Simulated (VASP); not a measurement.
A run of VASP 6.6.1:

The input INCAR:

```
SYSTEM = CdTe
PREC     = Accurate       ! precision mode
ENCUT    = 500            ! plane-wave cutoff, eV
EDIFF    = 1E-6           ! SCF threshold, eV
ISMEAR   = 0              ! smearing method
SIGMA    = 0.01           ! smearing width, eV
LREAL    = .False.        ! projectors in reciprocal space
LASPH    = .True.         ! aspherical terms in the spheres
NELM     = 120            ! most SCF steps
ALGO     = Normal         ! electronic algorithm
ISIF     = 2              ! what is computed and relaxed
LWAVE    = .False.        ! write WAVECAR
LCHARG   = .False.        ! write CHGCAR
NBANDS   = 16             ! bands
GGA_COMPAT= .False.
```

Contents of KPOINTS:

```
regular mesh
0
Gamma
  8 8 8
  0 0 0
```

File POSCAR:

```
CdTe
1.0
    0.0000000000      3.2892075224      3.2892075224
    3.2892075224      0.0000000000      3.2892075224
    3.2892075224      3.2892075224      0.0000000000
Cd Te
1 1
Direct
    0.0000000000      0.0000000000      0.0000000000
    0.7500000000      0.7500000000      0.7500000000
```

Potentials or basis: VASP PAW LDA potentials, release 64 (Cd, Te).

The run is started by

```bash
$ cat potpaw_LDA.64/Cd/POTCAR potpaw_LDA.64/Te/POTCAR > POTCAR
$ mpirun -np 1 vasp_std > vasp.out
```

Hardware: 1 thread of Intel(R) Xeon(R) Processor (Emerald Rapids), on a shared host.

Problem. How long does it take, and how much memory?

Solution. Wall time 21 s on 1 thread of Intel(R) Xeon(R) Processor (Emerald Rapids), on a shared host, peak memory 0.19 GiB. Counts: scf iterations 12, k points 29.
